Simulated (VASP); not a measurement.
# CdSe (Imm2) in VASP: notebook

CdSe is run at these levels: PBE; tasks: single point.

Program: VASP 6.6.1. These are calculated values, not measurements. Logs are shortened: lines on timing, memory, paths and dates and some standing lists are left out, and cuts for length are marked.

## 1. The cell of the first run

It takes space group Imm2 (No. 44, orthorhombic). The conventional cell has a = 4.338 Å, b = 4.423 Å, c = 6.135 Å, α = 90.00°, β = 90.00°, γ = 90.00°. Within 3.5 Å of Cd (site symmetry mm2) lie 4 Se at 2.67 to 2.68 Å. Within 3.5 Å of Se (site symmetry mm2) lie 4 Cd at 2.67 to 2.68 Å.

## 2. Single point, PBE

File INCAR:

```
ALGO = Normal
EDIFF = 1E-6
ENCUT = 500
GGA = PE
GGA_COMPAT = F
ISIF = 2
ISMEAR = 0
LASPH = T
LCHARG = F
LREAL = F
LWAVE = F
NBANDS = 16
NELM = 120
PREC = Accurate
SIGMA = 0.01
```

File KPOINTS:

```
k-points
0
Gamma
  8 8 8
```

File POSCAR:

```
CdSe
1.0
    0.0300925414      3.0974960606      3.0674035192
    3.0974960606      0.0300925414      3.0674035192
    3.1275886020      3.1275886020      0.0000000000
Cd Se
1 1
Direct
    0.0019828017      0.0019828017     -0.0019828017
    0.2480171983      0.2480171983      0.2519828017
```

Potentials or basis: VASP PAW PBE potentials, release 64 (Cd, Se).

Started as:

```bash
$ cat potpaw_PBE.64/Cd/POTCAR potpaw_PBE.64/Se/POTCAR > POTCAR
$ mpirun -np 1 vasp_std > vasp.out
```

OUTCAR:

```text
EDIFF = 1E-6
   ENCUT = 500
   GGA = PE
   ISIF = 2
   ISMEAR = 0
   LASPH = T
   LREAL = F
   NELM = 120
   PREC = Accurate

 ion  position               nearest neighbor table
   1  0.002  0.002  0.998-   2 2.67   2 2.67   2 2.68   2 2.68
   2  0.248  0.248  0.252-   1 2.67   1 2.67   1 2.68   1 2.68

  LATTYP: Found a body centered orthorhombic cell.
 ALAT       =     4.3379636581
 B/A-ratio  =     1.0196208560
 C/A-ratio  =     1.4142135624

  Lattice vectors:

 A1 = (   3.0974960606,   0.0300925414,  -3.0674035192)
 A2 = (  -3.0974960606,  -0.0300925414,  -3.0674035192)
 A3 = (   0.0300925414,   3.0974960606,   3.0674035192)

Analysis of symmetry for initial positions (statically):
=====================================================================
 Subroutine PRICEL returns:
 Original cell was already a primitive cell.

 Routine SETGRP: Setting up the symmetry group for a
 body centered orthorhombic supercell.

 Subroutine GETGRP returns: Found  4 space group operations
 (whereof  4 operations were pure point group operations)
 out of a pool of  8 trial point group operations.

The static configuration has the point symmetry C_2v.

Analysis of symmetry for dynamics (positions and initial velocities):
=====================================================================
 Subroutine PRICEL returns:
 Original cell was already a primitive cell.

 Routine SETGRP: Setting up the symmetry group for a
 body centered orthorhombic supercell.

 Subroutine GETGRP returns: Found  4 space group operations
 (whereof  4 operations were pure point group operations)
 out of a pool of  8 trial point group operations.

The dynamic configuration has the point symmetry C_2v.

 Subroutine INISYM returns: Found  4 space group operations
 (whereof  4 operations are pure point group operations),
 and found     1 'primitive' translations

----------------------------------------------------------------------------------------

                                     Primitive cell

  volume of cell :      58.8547

  direct lattice vectors                    reciprocal lattice vectors
     0.030092541  3.097496061  3.067403519    -0.163004312  0.163004312  0.163004312
     3.097496061  0.030092541  3.067403519     0.163004312 -0.163004312  0.163004312
     3.127588602  3.127588602  0.000000000     0.159867573  0.159867573 -0.163004312

  length of vectors
     4.359398096  4.359398096  4.423078218     0.282331750  0.282331750  0.278721524

  position of ions in fractional coordinates (direct lattice)
[... 80 lines left out ...]
   LREAL  =      F    real-space projection
   EDIFFG = 0.1E-04   stopping-criterion for IOM
   NSW    =      0    number of steps for IOM
   IBRION =     -1    ionic relax: 0-MD 1-quasi-New 2-CG
   NFREE  =      0    steps in history (QN), initial steepest desc. (CG)
   ISIF   =      2    stress and relaxation
   ISYM   =      2    0-nonsym 1-usesym 2-fastsym
   POTIM  = 0.5000    time-step for ionic-motion
   TEBEG  =    0.0;   TEEND  =   0.0 temperature during run
   PSTRESS=    0.0 pullay stress
   NELECT =      18.0000    total number of electrons
   NUPDOWN=      -1.0000    fix difference up-down
   EMIN   =  10.00;   EMAX   =-10.00  energy-range for DOS
   EFERMI =   0.00;   METHOD = LEGACY
   ISMEAR =     0;   SIGMA  =   0.01  broadening in eV -4-tet -1-fermi 0-gaus
   EFERMI_NEDOS =   21; number of points for ismear=-14 and -15
   IALGO  =     38    algorithm
   IMIX   =      4    mixing-type and parameters
     AMIX     =   0.40;   BMIX     =  1.00
     AMIX_MAG =   1.60;   BMIX_MAG =  1.00
  volume/ion in A,a.u.               =      29.43       198.59
  Fermi-wavevector in a.u.,A,eV,Ry     =   1.102991  2.084350 16.552691  1.216588
  Thomas-Fermi vector in A             =   2.239442
   LORBIT       =      0    0 simple, 1 ext, 2 COOP (PROOUT), +10 PAW based schemes
   GGA     = PE    functional components
   LHFCALC =     F    Hartree Fock is set to
   AEXX    =    0.0000 exact exchange contribution
   IVDW    =     0    specifies the selected vdW correction
   LEPSILON=     F    determine dielectric tensor
   LRPA    =     F    only Hartree local field effects (RPA)
 non-spin polarized calculation
 Gauss-broadening in eV      SIGMA  =   0.01
  energy-cutoff  :      500.00
  volume of cell :       58.85
 maximum number of plane-waves:      1514
   NGX = 15   NGY = 15   NGZ = 17

 number of electron      18.0000004 magnetization

 Free energy of the ion-electron system (eV)
  ---------------------------------------------------
  ext. energy  EPLUGINS =         0.00000000
  ---------------------------------------------------
  free energy    TOTEN  =        -5.49570926 eV

  energy without entropy =       -5.49570926  energy(sigma->0) =       -5.49570926

 E-fermi :   0.7033     XC(G=0):  -8.6823

 val. band max:        0.6239312634   @ k =   0.0000   0.0000   0.0000
 cond. band min:       1.1061624840   @ k =   0.0000   0.0000   0.0000
 fundamental gap:      0.4822312206
 Fermi energy:         0.7033383132

 k-point     1 :       0.0000    0.0000    0.0000
  band No.  band energies     occupation
      1     -11.7562      2.00000
      2      -7.2034      2.00000
      3      -7.1976      2.00000
      4      -7.1968      2.00000
      5      -6.8729      2.00000
      6      -6.8713      2.00000
[... 433 lines left out ...]
      3      -7.1329      2.00000
      4      -7.0476      2.00000
      5      -6.8835      2.00000
      6      -6.8570      2.00000
[... 8 lines left out ...]
     15      11.5189      0.00000
     16      11.8891      0.00000

 [... further k-points ...]

------------------------ aborting loop because EDIFF is reached ----------------------------------------

  FORCE on cell =-STRESS in cart. coord.  units (eV):
  Direction    XX          YY          ZZ          XY          YZ          ZX
  --------------------------------------------------------------------------------------
  -------------------------------------------------------------------------------------
  Total        0.2458400      0.2458400      0.3042719     -0.1540436      0.0000000      0.0000000
  in kB        6.6923979      6.6923979      8.2830631     -4.1934630      0.0000000      0.0000000
  external PRESSURE =       7.2226196 kB  Pullay stress =       0.0000000 kB

 VOLUME and BASIS-vectors are now :
 -----------------------------------------------------------------------------
  energy-cutoff  :      500.00
  volume of cell :       58.85
      direct lattice vectors                 reciprocal lattice vectors
     0.030092541  3.097496061  3.067403519    -0.163004312  0.163004312  0.163004312
     3.097496061  0.030092541  3.067403519     0.163004312 -0.163004312  0.163004312
     3.127588602  3.127588602  0.000000000     0.159867573  0.159867573 -0.163004312

 POSITION                                       TOTAL-FORCE (eV/Angst)
 -----------------------------------------------------------------------------------
      3.12759      3.12759      0.01216         0.000000      0.000000      0.001030
      1.56379      1.56379      1.52154        -0.000000     -0.000000     -0.001030
 -----------------------------------------------------------------------------------
    total drift:                               -0.000000     -0.000000     -0.000605

  FREE ENERGIE OF THE ION-ELECTRON SYSTEM (eV)
  ---------------------------------------------------
  free  energy   TOTEN  =        -5.4957092617 eV

  energy  without entropy=       -5.4957092617  energy(sigma->0) =       -5.49570926
```

OSZICAR:

```text
N       E                     dE             d eps       ncg     rms          rms(c)
DAV:   1     0.102495412593E+03    0.10250E+03   -0.85414E+03  3120   0.970E+02
DAV:   2    -0.199487108262E+01   -0.10449E+03   -0.99376E+02  3728   0.241E+02
DAV:   3    -0.586226157941E+01   -0.38674E+01   -0.38618E+01  3616   0.480E+01
DAV:   4    -0.587855197552E+01   -0.16290E-01   -0.16290E-01  3944   0.314E+00
DAV:   5    -0.587865810968E+01   -0.10613E-03   -0.10613E-03  3704   0.220E-01    0.565E+00
DAV:   6    -0.551543806821E+01    0.36322E+00   -0.55635E-01  4576   0.858E+00    0.455E+00
DAV:   7    -0.549446803522E+01    0.20970E-01   -0.13788E-01  3616   0.245E+00    0.199E+00
DAV:   8    -0.549537773680E+01   -0.90970E-03   -0.12550E-02  3472   0.133E+00    0.242E-01
DAV:   9    -0.549558844394E+01   -0.21071E-03   -0.13626E-03  3760   0.458E-01    0.476E-02
DAV:  10    -0.549565811801E+01   -0.69674E-04   -0.15045E-04  3912   0.149E-01    0.441E-02
DAV:  11    -0.549570951090E+01   -0.51393E-04   -0.83820E-05  3696   0.573E-02    0.172E-02
DAV:  12    -0.549570926170E+01    0.24920E-06   -0.16498E-06  3328   0.144E-02
   1 F= -.54957093E+01 E0= -.54957093E+01  d E =-.454784E-32
```

Wall time 40 s (1 thread of Intel Xeon (Emerald Rapids), shared host); peak memory 0.23 GiB.

What came out:

```yaml
Free_energy: -5.4957 eV
Pressure: 0.7 GPa
Band_gap_on_the_k_mesh: 0.48 eV
```

Stress tensor (GPa, compression positive):
```
 0.67 -0.42  0.00
-0.42  0.67  0.00
 0.00  0.00  0.83
```

Caveat: semilocal functionals underestimate gaps, and a narrow one can read as zero.

## 3. Single point, PBE (strained cell)

File INCAR:

```
SYSTEM = CdSe
PREC     = Accurate       ! precision mode
ENCUT    = 500            ! plane-wave cutoff, eV
EDIFF    = 1E-6           ! SCF threshold, eV
ISMEAR   = 0              ! smearing method
SIGMA    = 0.02           ! smearing width, eV
LREAL    = .False.        ! projectors in reciprocal space
LASPH    = .True.         ! aspherical terms in the spheres
NELM     = 120            ! most SCF steps
ALGO     = Normal         ! electronic algorithm
ISIF     = 2              ! what is computed and relaxed
LWAVE    = .False.        ! write WAVECAR
LCHARG   = .True.         ! write CHGCAR
GGA      = PE             ! functional
LELF     = .True.         ! ELF
LVHAR    = .True.       
NBANDS   = 16             ! bands
GGA_COMPAT= .False.
```

File KPOINTS:

```
regular mesh
0
Gamma
  8 8 8
  0 0 0
```

POSCAR is that of step 2.

Potentials or basis: VASP PAW PBE potentials, release 64 (Cd, Se).

Started as:

```bash
$ cat potpaw_PBE.64/Cd/POTCAR potpaw_PBE.64/Se/POTCAR > POTCAR
$ mpirun -np 1 vasp_std > vasp.out
```

OUTCAR:

```text
SYSTEM = CdSe
   PREC = Accurate
   ENCUT = 500
   EDIFF = 1E-6
   ISMEAR = 0
   LREAL = .False.
   LASPH = .True.
   NELM = 120
   ISIF = 2
   GGA = PE

 ion  position               nearest neighbor table
   1  0.002  0.002  0.998-   2 2.67   2 2.67   2 2.68   2 2.68
   2  0.248  0.248  0.252-   1 2.67   1 2.67   1 2.68   1 2.68

  LATTYP: Found a body centered orthorhombic cell.
 ALAT       =     4.3379636581
 B/A-ratio  =     1.0196208560
 C/A-ratio  =     1.4142135624

  Lattice vectors:

 A1 = (   3.0974960606,   0.0300925414,  -3.0674035192)
 A2 = (  -3.0974960606,  -0.0300925414,  -3.0674035192)
 A3 = (   0.0300925414,   3.0974960606,   3.0674035192)

Analysis of symmetry for initial positions (statically):
=====================================================================
 Subroutine PRICEL returns:
 Original cell was already a primitive cell.

 Routine SETGRP: Setting up the symmetry group for a
 body centered orthorhombic supercell.

 Subroutine GETGRP returns: Found  4 space group operations
 (whereof  4 operations were pure point group operations)
 out of a pool of  8 trial point group operations.

The static configuration has the point symmetry C_2v.

Analysis of symmetry for dynamics (positions and initial velocities):
=====================================================================
 Subroutine PRICEL returns:
 Original cell was already a primitive cell.

 Routine SETGRP: Setting up the symmetry group for a
 body centered orthorhombic supercell.

 Subroutine GETGRP returns: Found  4 space group operations
 (whereof  4 operations were pure point group operations)
 out of a pool of  8 trial point group operations.

The dynamic configuration has the point symmetry C_2v.

 Subroutine INISYM returns: Found  4 space group operations
 (whereof  4 operations are pure point group operations),
 and found     1 'primitive' translations

----------------------------------------------------------------------------------------

[... 111 lines left out ...]
     AMIX     =   0.40;   BMIX     =  1.00
     AMIX_MAG =   1.60;   BMIX_MAG =  1.00
  volume/ion in A,a.u.               =      29.43       198.59
  Fermi-wavevector in a.u.,A,eV,Ry     =   1.102991  2.084350 16.552691  1.216588
  Thomas-Fermi vector in A             =   2.239442
   LORBIT       =      0    0 simple, 1 ext, 2 COOP (PROOUT), +10 PAW based schemes
   GGA     = PE    functional components
   LHFCALC =     F    Hartree Fock is set to
   AEXX    =    0.0000 exact exchange contribution
   IVDW    =     0    specifies the selected vdW correction
   LEPSILON=     F    determine dielectric tensor
   LRPA    =     F    only Hartree local field effects (RPA)
 non-spin polarized calculation
 Gauss-broadening in eV      SIGMA  =   0.02
  energy-cutoff  :      500.00
  volume of cell :       58.85
 maximum number of plane-waves:      1514
   NGX = 15   NGY = 15   NGZ = 17

 number of electron      18.0000004 magnetization

 Free energy of the ion-electron system (eV)
  ---------------------------------------------------
  ext. energy  EPLUGINS =         0.00000000
  ---------------------------------------------------
  free energy    TOTEN  =        -5.49570926 eV

  energy without entropy =       -5.49570926  energy(sigma->0) =       -5.49570926

 E-fermi :   0.7033     XC(G=0):  -8.6823

 val. band max:        0.6239312633   @ k =   0.0000   0.0000   0.0000
 cond. band min:       1.1061624840   @ k =   0.0000   0.0000   0.0000
 fundamental gap:      0.4822312207
 Fermi energy:         0.7033383132

 k-point     1 :       0.0000    0.0000    0.0000
  band No.  band energies     occupation
      1     -11.7562      2.00000
      2      -7.2034      2.00000
      3      -7.1976      2.00000
      4      -7.1968      2.00000
      5      -6.8729      2.00000
      6      -6.8713      2.00000
[... 433 lines left out ...]
      3      -7.1329      2.00000
      4      -7.0476      2.00000
      5      -6.8835      2.00000
      6      -6.8570      2.00000
[... 8 lines left out ...]
     15      11.5189      0.00000
     16      11.8891      0.00000

 [... further k-points ...]

------------------------ aborting loop because EDIFF is reached ----------------------------------------

  FORCE on cell =-STRESS in cart. coord.  units (eV):
  Direction    XX          YY          ZZ          XY          YZ          ZX
  --------------------------------------------------------------------------------------
  -------------------------------------------------------------------------------------
  Total        0.2458400      0.2458400      0.3042719     -0.1540436      0.0000000      0.0000000
  in kB        6.6923978      6.6923978      8.2830624     -4.1934627      0.0000000      0.0000000
  external PRESSURE =       7.2226193 kB  Pullay stress =       0.0000000 kB

 VOLUME and BASIS-vectors are now :
 -----------------------------------------------------------------------------
  energy-cutoff  :      500.00
  volume of cell :       58.85
      direct lattice vectors                 reciprocal lattice vectors
     0.030092541  3.097496061  3.067403519    -0.163004312  0.163004312  0.163004312
     3.097496061  0.030092541  3.067403519     0.163004312 -0.163004312  0.163004312
     3.127588602  3.127588602  0.000000000     0.159867573  0.159867573 -0.163004312

 POSITION                                       TOTAL-FORCE (eV/Angst)
 -----------------------------------------------------------------------------------
      3.12759      3.12759      0.01216         0.000000      0.000000      0.001030
      1.56379      1.56379      1.52154        -0.000000     -0.000000     -0.001030
 -----------------------------------------------------------------------------------
    total drift:                               -0.000000     -0.000000     -0.000605

  FREE ENERGIE OF THE ION-ELECTRON SYSTEM (eV)
  ---------------------------------------------------
  free  energy   TOTEN  =        -5.4957092617 eV

  energy  without entropy=       -5.4957092617  energy(sigma->0) =       -5.49570926
```

OSZICAR:

```text
N       E                     dE             d eps       ncg     rms          rms(c)
DAV:   1     0.102495328801E+03    0.10250E+03   -0.85414E+03  3120   0.970E+02
DAV:   2    -0.199487108262E+01   -0.10449E+03   -0.99376E+02  3728   0.241E+02
DAV:   3    -0.586226157941E+01   -0.38674E+01   -0.38618E+01  3616   0.480E+01
DAV:   4    -0.587855197552E+01   -0.16290E-01   -0.16290E-01  3944   0.314E+00
DAV:   5    -0.587865810968E+01   -0.10613E-03   -0.10613E-03  3704   0.220E-01    0.565E+00
DAV:   6    -0.551543806820E+01    0.36322E+00   -0.55635E-01  4576   0.858E+00    0.455E+00
DAV:   7    -0.549446803522E+01    0.20970E-01   -0.13788E-01  3616   0.245E+00    0.199E+00
DAV:   8    -0.549537773677E+01   -0.90970E-03   -0.12550E-02  3472   0.133E+00    0.242E-01
DAV:   9    -0.549558844400E+01   -0.21071E-03   -0.13626E-03  3760   0.458E-01    0.476E-02
DAV:  10    -0.549565811803E+01   -0.69674E-04   -0.15045E-04  3912   0.149E-01    0.441E-02
DAV:  11    -0.549570951095E+01   -0.51393E-04   -0.83820E-05  3696   0.573E-02    0.172E-02
DAV:  12    -0.549570926174E+01    0.24921E-06   -0.16498E-06  3328   0.144E-02
   1 F= -.54957093E+01 E0= -.54957093E+01  d E =-.314452E-11
```

Run time: 99 s. Hardware: 1 thread of Intel Xeon 8481C, shared host; peak memory 0.23 GiB.

What came out:

```yaml
Free_energy: -5.4957 eV
Pressure: 0.7 GPa
Band_gap_on_the_k_mesh: 0.48 eV
```

Stress tensor (GPa, compression positive):
```
 0.67 -0.42  0.00
-0.42  0.67  0.00
 0.00  0.00  0.83
```

Caveat: the cell differs from its parent crystal (strained cell); semilocal functionals underestimate gaps, and a narrow one can read as zero.
